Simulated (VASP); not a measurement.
Write the native input for VASP 6.6.1 that does the following.

| Property | Result |
| --- | --- |
| Task | single point |
| Functional | PBEsol |
| Potentials or basis | VASP PAW PBE potentials, release 64 (Cr_pv) |
| Cutoff | 520 eV |
| k mesh | 15 × 15 × 15 |
| Occupations | fermi-dirac, width 0.1 eV |
| Spin | no spin polarisation |
| Dipole correction | no |
| Further INCAR settings | ALGO = Normal; EDIFF = 1e-06; NBANDS = 12 |

The structure of Cr lies in POSCAR:

```
Cr
1.0
    2.3373293013      0.0000000000      0.0000000000
    0.0000000000      2.3373293013      0.0000000000
    0.0000000000      0.0000000000      2.3373293013
Cr
1
Direct
    0.0000000000      0.0000000000      0.0000000000
```

This cell differs from its parent crystal: volume scaled by 1.04.

One way to write it, as run:

INCAR

```
SYSTEM = Cr
  ALGO = Normal
  EDIFF = 1E-6
  ENCUT = 520
  GGA = PS
  ISIF = 2
  ISMEAR = -1
  LASPH = .True.
  LCHARG = .False.
  LREAL = .False.
  LWAVE = .False.
  NBANDS = 12
  NELM = 60
  PREC = Accurate
  SIGMA = 0.1
```

KPOINTS

```
k-points
0
Gamma
  15 15 15
  0 0 0
```

Potentials or basis: VASP PAW PBE potentials, release 64 (Cr_pv).

The run is started by

```console
$ cat potpaw_PBE.64/Cr_pv/POTCAR > POTCAR
$ mpirun -np 1 vasp_std > vasp.out
```

Results of the run:

```yaml
Pressure: -7.1 GPa
Band_gap_on_the_k_mesh: zero (band 6 reaches 10.53 eV, above the bottom of band 7 at 8.83 eV)
```

Caveat: the PAW data sets were made with another functional, which shifts forces and pressure a little; the run has no spin polarisation.

It took 6 s on 1 thread of Intel Xeon 6975P-C, with other jobs on the host, peak memory 0.13 GiB.
